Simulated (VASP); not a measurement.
# MgS (P3m1) in VASP: single point with PBEsol

Aim: the single point of MgS with PBEsol.

Everything below comes from runs of VASP 6.6.1. Logs are shortened: lines on timing, memory, paths and dates and some standing lists are left out, and cuts for length are marked.

## (1) The cell of the first run

The structure is trigonal, space group P3m1 (No. 156). Conventional cell: a = 4.035 Å, b = 4.035 Å, c = 6.432 Å, α = 90.00°, β = 90.00°, γ = 120.00°. Mg (site symmetry 3m) has 4 S at 2.45 to 2.47 Å within 3.2 Å. Within 3.2 Å of Mg (site symmetry 3m) lie 4 S at 2.44 to 2.46 Å. S (site symmetry 3m) has 4 Mg at 2.44 to 2.45 Å within 3.2 Å. S (site symmetry 3m) has 4 Mg at 2.46 to 2.47 Å within 3.2 Å.

## (2) Single point, PBEsol

The input, INCAR:

```
SYSTEM = MgS
PREC = Accurate ; ENCUT = 600
EDIFF = 1E-6 ; ISMEAR = 0
SIGMA = 0.01 ; LREAL = .False.
LASPH = .True. ; NELM = 120
ALGO = Normal ; ISIF = 2
LWAVE = .False. ; LCHARG = .False.
GGA = PS ; NBANDS = 16
GGA_COMPAT = .False.
```

The input, KPOINTS:

```
regular mesh
0
Gamma
  6 6 4
  0 0 0
```

The input, POSCAR:

```
MgS
1.0
    4.0346220000      0.0000000000      0.0000000000
   -2.0173110000      3.4940850000      0.0000000000
    0.0000000000      0.0000000000      6.4322940000
Mg S
2 2
Direct
    0.6666666667      0.3333333333      0.4957550000
    0.3333333333      0.6666666667      1.0004189659
    0.3333333333      0.6666666667      0.3792440000
    0.6666666667      0.3333333333      0.8792440000
```

Potentials or basis: VASP PAW PBE potentials, release 64 (Mg, S).

Command:

```
$ cat potpaw_PBE.64/Mg/POTCAR potpaw_PBE.64/S/POTCAR > POTCAR
$ mpirun -np 1 vasp_std > vasp.out
```

OUTCAR:

```text
SYSTEM = MgS
   PREC = Accurate
   ENCUT = 600
   EDIFF = 1E-6
   ISMEAR = 0
   LREAL = .False.
   LASPH = .True.
   NELM = 120
   ISIF = 2
   GGA = PS

 ion  position               nearest neighbor table
   1  0.667  0.333  0.496-   3 2.45   3 2.45   3 2.45   4 2.47
   2  0.333  0.667  0.000-   3 2.44   4 2.46   4 2.46   4 2.46
   3  0.333  0.667  0.379-   2 2.44   1 2.45   1 2.45   1 2.45
   4  0.667  0.333  0.879-   2 2.46   2 2.46   2 2.46   1 2.47

  LATTYP: Found a hexagonal cell.
 ALAT       =     4.0346220000
 C/A-ratio  =     1.5942742591

  Lattice vectors:

 A1 = (   4.0346220000,   0.0000000000,   0.0000000000)
 A2 = (  -2.0173110000,   3.4940850000,   0.0000000000)
 A3 = (   0.0000000000,   0.0000000000,   6.4322940000)

Analysis of symmetry for initial positions (statically):
=====================================================================
 Subroutine PRICEL returns:
 Original cell was already a primitive cell.

 Routine SETGRP: Setting up the symmetry group for a
 hexagonal supercell.

 Subroutine GETGRP returns: Found  6 space group operations
 (whereof  6 operations were pure point group operations)
 out of a pool of 24 trial point group operations.

The static configuration has the point symmetry C_3v.

Analysis of symmetry for dynamics (positions and initial velocities):
=====================================================================
 Subroutine PRICEL returns:
 Original cell was already a primitive cell.

 Routine SETGRP: Setting up the symmetry group for a
 hexagonal supercell.

 Subroutine GETGRP returns: Found  6 space group operations
 (whereof  6 operations were pure point group operations)
 out of a pool of 24 trial point group operations.

The dynamic configuration has the point symmetry C_3v.

 Subroutine INISYM returns: Found  6 space group operations
 (whereof  6 operations are pure point group operations),
 and found     1 'primitive' translations

----------------------------------------------------------------------------------------

                                     Primitive cell

  volume of cell :      90.6781

  direct lattice vectors                    reciprocal lattice vectors
     4.034622000  0.000000000  0.000000000     0.247854694  0.143098980  0.000000000
    -2.017311000  3.494085000  0.000000000     0.000000000  0.286197960  0.000000000
[... 82 lines left out ...]
   ISPIN  =      1    spin polarized calculation?
   LNONCOLLINEAR =      F non collinear calculations
   LSORBIT =      F    spin-orbit coupling
   LASPH  =      T    aspherical Exc in radial PAW
   ENCUT  =  600.0 eV  44.10 Ry    6.64 a.u.   8.06  8.06 12.85*2*pi/ulx,y,z
   NELM   =    120;   NELMIN=  2; NELMDL= -5     # of ELM steps
   EDIFF  = 0.1E-05   stopping-criterion for ELM
   LREAL  =      F    real-space projection
[... 7 lines left out ...]
   TEBEG  =    0.0;   TEEND  =   0.0 temperature during run
   PSTRESS=    0.0 pullay stress
   NELECT =      16.0000    total number of electrons
   NUPDOWN=      -1.0000    fix difference up-down
   EMIN   =  10.00;   EMAX   =-10.00  energy-range for DOS
   EFERMI =   0.00;   METHOD = LEGACY
   ISMEAR =     0;   SIGMA  =   0.01  broadening in eV -4-tet -1-fermi 0-gaus
   EFERMI_NEDOS =   21; number of points for ismear=-14 and -15
   IALGO  =     38    algorithm
   IMIX   =      4    mixing-type and parameters
     AMIX     =   0.40;   BMIX     =  1.00
     AMIX_MAG =   1.60;   BMIX_MAG =  1.00
  volume/ion in A,a.u.               =      22.67       152.98
  Fermi-wavevector in a.u.,A,eV,Ry     =   0.918221  1.735187 11.471488  0.843131
  Thomas-Fermi vector in A             =   2.043279
   LORBIT       =      0    0 simple, 1 ext, 2 COOP (PROOUT), +10 PAW based schemes
   GGA     = PS    functional components
   LHFCALC =     F    Hartree Fock is set to
   AEXX    =    0.0000 exact exchange contribution
   IVDW    =     0    specifies the selected vdW correction
   LEPSILON=     F    determine dielectric tensor
   LRPA    =     F    only Hartree local field effects (RPA)
 non-spin polarized calculation
 Gauss-broadening in eV      SIGMA  =   0.01
  energy-cutoff  :      600.00
  volume of cell :       90.68
 maximum number of plane-waves:      3054
   NGX = 17   NGY = 17   NGZ = 25

 number of electron      15.9999998 magnetization

 Free energy of the ion-electron system (eV)
  ---------------------------------------------------
  ext. energy  EPLUGINS =         0.00000000
  ---------------------------------------------------
  free energy    TOTEN  =       -17.87042197 eV

  energy without entropy =      -17.87042197  energy(sigma->0) =      -17.87042197

 E-fermi :   1.1668     XC(G=0):  -8.5701

 val. band max:        1.1156273088   @ k =   0.0000   0.0000   0.0000
 cond. band min:       4.4047158586   @ k =   0.0000   0.0000   0.0000
 fundamental gap:      3.2890885498
 Fermi energy:         1.1667656755

 k-point     1 :       0.0000    0.0000    0.0000
  band No.  band energies     occupation
      1     -10.2797      2.00000
      2      -9.5283      2.00000
      3      -2.1549      2.00000
      4       0.5518      2.00000
      5       0.5518      2.00000
      6       0.9917      2.00000
[... 433 lines left out ...]
      3      -1.7351      2.00000
      4      -1.6757      2.00000
      5      -0.9515      2.00000
      6      -0.8463      2.00000
[... 8 lines left out ...]
     15      10.3069      0.00000
     16      10.3614      0.00000

------------------------ aborting loop because EDIFF is reached ----------------------------------------

  FORCE on cell =-STRESS in cart. coord.  units (eV):
  Direction    XX          YY          ZZ          XY          YZ          ZX
  --------------------------------------------------------------------------------------
  -------------------------------------------------------------------------------------
  Total       -0.2633262     -0.2633262     -0.1159605      0.0000000      0.0000000      0.0000000
  in kB       -4.6526726     -4.6526722     -2.0488883      0.0000000      0.0000000      0.0000000
  external PRESSURE =      -3.7847444 kB  Pullay stress =       0.0000000 kB

 VOLUME and BASIS-vectors are now :
 -----------------------------------------------------------------------------
  energy-cutoff  :      600.00
  volume of cell :       90.68
      direct lattice vectors                 reciprocal lattice vectors
     4.034622000  0.000000000  0.000000000     0.247854694  0.143098980  0.000000000
    -2.017311000  3.494085000  0.000000000     0.000000000  0.286197960  0.000000000
     0.000000000  0.000000000  6.432294000     0.000000000  0.000000000  0.155465531

 POSITION                                       TOTAL-FORCE (eV/Angst)
 -----------------------------------------------------------------------------------
      2.01731      1.16469      3.18884        -0.000000     -0.000000      0.094171
     -0.00000      2.32939      0.00269        -0.000000     -0.000000     -0.159455
     -0.00000      2.32939      2.43941        -0.000000     -0.000000      0.060109
      2.01731      1.16469      5.65556         0.000000      0.000000      0.005175
 -----------------------------------------------------------------------------------
    total drift:                               -0.000000     -0.000000     -0.000078

  FREE ENERGIE OF THE ION-ELECTRON SYSTEM (eV)
  ---------------------------------------------------
  free  energy   TOTEN  =       -17.8704219725 eV

  energy  without entropy=      -17.8704219725  energy(sigma->0) =      -17.87042197
```

Run time: 30 s. Hardware: 1 thread of Intel Xeon 8481C, shared host; peak memory 0.23 GiB.

Results:

* Free energy: -17.8704 eV
* Pressure: -0.4 GPa
* Largest force: 0.159 eV/Å
* Band gap on the k mesh: 3.29 eV

Forces in eV/Å, atoms in the order of the input:
```
Mg   0.000  0.000  0.094
Mg   0.000  0.000 -0.159
S    0.000  0.000  0.060
S    0.000  0.000  0.005
```

Stress tensor (GPa, compression positive):
```
-0.47  0.00  0.00
 0.00 -0.47  0.00
 0.00  0.00 -0.20
```

Caveat: the PAW data sets were made with another functional, which shifts forces and pressure a little.
